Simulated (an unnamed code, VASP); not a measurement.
One calculation of ScPt3S, two programs

```
CELL_PARAMETERS angstrom
3.97421 0.00000 0.00000
0.00000 3.97421 0.00000
0.00000 0.00000 5.74016
ATOMIC_POSITIONS crystal
Sc 0.00000 0.00000 0.10884
Pt 0.50000 0.50000 0.10875
Pt 0.00000 0.50000 0.45417
Pt 0.50000 0.00000 0.45417
S 0.50000 0.50000 0.71597
```

Alike in both runs: task single point; functional PBE; k mesh 10 × 10 × 8; occupations gaussian, width 0.1 eV; no spin polarisation.

|  | VASP | unnamed code |
| --- | --- | --- |
| version | VASP 6.6.1 | unnamed code |
| potentials or method | VASP PAW PBE potentials, release 64 (Sc_sv, Pt, S) | scalar-relativistic, plane waves, PAW |
| plane-wave cutoff (eV) | 520 | 420 |
| valence electrons in the cell | 47 | 71 |

```csv
,VASP,unnamed code,unnamed code less VASP
gap on the k mesh at the Fermi level (eV),none,none,-
pressure (GPa),-0.1,0.0,+0.11
```

A gap of «none» marks a metal or a gap that the smearing closes. VASP's potentials hold 47 valence electrons a cell and the unnamed code's 71, so a difference there can come from the potentials and not from the codes.

Neither program's run includes spin-orbit coupling.

Time and hardware:

|  | VASP | unnamed code |
| --- | --- | --- |
| wall time | not given | 5.7 min |
| run on | 1 core | 1 thread |
| processor | virtual AMD Turin | Arm Neoverse N1 |
| launch command | `mpirun -np 1 vasp_std > vasp.out` | `dft run input.yaml --threads 1 --pin off --max-ram 2560MiB --backend cpu --events-out ev --progress --plain --runs-dir out` |

Each run was timed once on a shared host, so it is rough. A run may also have computed things that aren't shown. The unnamed code was a development build. These times show the scale of the cost.
